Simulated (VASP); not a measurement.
A run of VASP 6.6.1 is set up as follows.

The input POSCAR:

```
BeTe
1.0
    0.0000000000      5.4041980000      5.4041980000
    5.4041980000      0.0000000000      5.4041980000
    5.4041980000      5.4041980000      0.0000000000
Be Te
8 8
Direct
    0.0645005050     -0.0266243946      0.0257992953
   -0.0213548800     -0.0266966532      0.4595014838
   -0.1371355195      0.5014994824      0.0860219222
    0.0307390662      0.4881899220      0.4958600703
    0.5693051957      0.0102588765     -0.0748009233
    0.3292520000      0.0309157807      0.5505136932
    0.4831807606      0.5339148381      0.0045017781
    0.6079879013      0.5062534718      0.4657753102
    0.2521769188      0.2523478969      0.2465074374
    0.2580068310      0.2132203520      0.7559784079
    0.2510370641      0.7426656092      0.2650269291
    0.2476076931      0.7507063953      0.7235321504
    0.7402797788      0.2300011028      0.2671015200
    0.7364460925      0.2757436904      0.7545566428
    0.7790850742      0.7657052906      0.2018216209
    0.7543881627      0.7267692635      0.7609204918
```

Contents of INCAR.step1:

```
  PREC = Accurate
  ENCUT = 520
  ISMEAR = -1
  SIGMA = 0.146
  LREAL = Auto
  LASPH = True
  NELM = 60
  NBANDS = 46
  GGA = PE
  ALGO = Normal
  EDIFF = 1E-4
  LWAVE = True
  LCHARG = False
```

INCAR.step2

```
  PREC = Accurate
  ENCUT = 520
  EDIFF = 1E-6
  ISMEAR = -1
  SIGMA = 0.146
  LREAL = Auto
  LASPH = True
  NELM = 60
  ALGO = Normal
  ISIF = 2
  LWAVE = False
  LCHARG = True
  METAGGA = R2SCAN
  LMIXTAU = True
  LELF = True
  LVHAR = True
  NBANDS = 46
  ISTART = 1
```

Contents of KPOINTS:

```
regular mesh
0
Gamma
  2 2 2
```

Potentials or basis: VASP PAW PBE potentials, release 64 (Be, Te).

Run with:

```bash
$ cat potpaw_PBE.64/Be/POTCAR potpaw_PBE.64/Te/POTCAR > POTCAR
$ cp INCAR.step1 INCAR
$ mpirun -np 1 vasp_std > vasp.out
$ cp INCAR.step2 INCAR
$ mpirun -np 1 vasp_std > vasp.out
```

(1) Predict the largest force.

(2) What does it give for the pressure?

Results:

(1) 2.525 eV/Å.

(2) 7.7 GPa.

Caveat: the k points lie up to 0.50 Å⁻¹ apart; the PAW data sets were made with another functional, which shifts forces and pressure a little.

The r2SCAN single point behind this (16 atoms in its input) took 17 min on one MPI rank of Intel Xeon Platinum 8259CL (Skylake/Cascade Lake). The host was shared, so the time is rough.
